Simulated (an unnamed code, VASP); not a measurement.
# One calculation of NbAl2C2, two programs

```
Al Nb C
1.0
     3.29525    0.00000    0.00000
    -1.64763    2.85377    0.00000
     0.00000    0.00000    8.06339
Al Nb C
2 1 2
Direct
  0.66667 0.33333 0.72864
  0.66667 0.33333 0.27136
  0.00000 0.00000 0.00000
  0.00000 0.00000 0.50000
  0.33333 0.66667 0.50000
```

Alike in both runs: task relaxation of cell and atoms; functional PBE; k mesh 6 × 6 × 2; occupations gaussian, width 0.1 eV; no spin polarisation.

|  | VASP | unnamed code |
| --- | --- | --- |
| version | VASP 6.6.1 | unnamed code |
| potentials or method | VASP PAW PBE potentials, release 64 (Al, Nb_sv, C_h) | scalar-relativistic, plane waves, PAW |
| plane-wave cutoff (eV) | 1300 | 420 |
| valence electrons in the cell | 27 | 27 |

VASP gave:

```
gap on the k mesh at the Fermi level, each at its own relaxed structure (eV)  : none
relaxed volume (Å³/atom)                                                      : 14.91
relaxed length of the cell vector where the two differ most in proportion (Å) : 12.373
```

Problem. What did the unnamed code give for the same quantities?

Solution. gap on the k mesh at the Fermi level, each at its own relaxed structure (eV): none; relaxed volume (Å³/atom): 15.50; relaxed length of the cell vector where the two differ most in proportion (Å): 12.859.

A gap of «none» marks a metal or a gap that the smearing closes.

The k mesh is coarse, so the values compare programs but aren't converged.

Run times:

|  | VASP | unnamed code |
| --- | --- | --- |
| wall time | not given | 19 s |
| run on | 1 core | 1 thread |
| processor | Intel Xeon Platinum 8559C (Emerald Rapids) | AMD EPYC 9R45 (Zen 5) |
| launch command | `mpirun -np 1 vasp_std > vasp.out` | `dft run input.yaml --threads 1 --pin off --max-ram 2560MiB --backend cpu --events-out ev --progress --plain --runs-dir out` |

Each time is that of a single run on a host shared with other jobs, which can slow it. The unnamed code's time covers its whole relaxation, of 24 steps. The unnamed code was a development build.
